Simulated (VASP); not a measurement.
SnP4: single point with PBE

SnP4:

```xyz
5
Lattice="3.0652 -3.0632 -0.2047 3.0652 3.0632 -0.2047 -3.2946 0.0000 5.2311" Properties=species:S:1:pos:R:3 pbc="T T T"
Sn    0.0000    0.0000    0.0000
P    -0.0600    0.0000    3.4792
P     2.8958    0.0000    1.3425
P     1.4179    1.5262    2.4109
P     1.4179   -1.5262    2.4109
```

The cell was generated, and may not be a known phase.

| Quantity | Value |
| --- | --- |
| Program | VASP 6.6.1 |
| Task | single point |
| Functional | PBE |
| Potentials or basis | VASP PAW PBE potentials, release 64 (Sn_d, P) |
| Cutoff | 500 eV |
| k mesh | 4 × 4 × 3 |
| Occupations | gaussian, width 0.2 eV |
| Spin | no spin polarisation |
| Dipole correction | no |
| Further INCAR settings | ALGO = Normal; EDIFF = 1e-06; NBANDS = 25 |

| Item | Value |
| --- | --- |
| Pressure | -0.7 GPa |
| Largest force | 0.072 eV/Å |
| Band gap on the k mesh | zero (bands 17 and 18 overlap by 0.97 eV) |

Forces on the atoms (eV/Å):
```
Sn   0.000  0.000  0.000
P   -0.001  0.000 -0.072
P    0.001  0.000  0.072
P    0.000  0.068  0.000
P    0.000 -0.068  0.000
```

Stress tensor (GPa, compression positive):
```
-0.62  0.00 -0.19
 0.00 -0.88  0.00
-0.19  0.00 -0.54
```

Levels at points of the mesh, in eV from the Fermi level:
| k point | band 14 | band 15 | band 16 | band 17 | band 18 | band 19 | band 20 | band 21 |
| --- | --- | --- | --- | --- | --- | --- | --- | --- |
| (0.00, 0.00, 0.00) | -3.83 | -3.76 | -2.05 | -0.42 | -0.36 | -0.24 | 1.47 | 3.09 |
| (0.50, 0.00, 0.00) | -2.84 | -2.42 | -1.17 | 0.08 | 0.95 | 1.39 | 1.54 | 1.59 |
| (0.50, 0.50, 0.00) | -3.84 | -1.35 | 0.61 | 0.61 | 0.65 | 1.89 | 2.34 | 2.99 |

Run time: 32 s on 1 thread of Intel Xeon 8481C, on a shared host, peak memory 0.22 GiB.

Caveat: the k points lie up to 0.42 Å⁻¹ apart, too coarse for converged energies and pressures of a metal; spin-orbit coupling is left out, which moves the levels of the heavy elements.
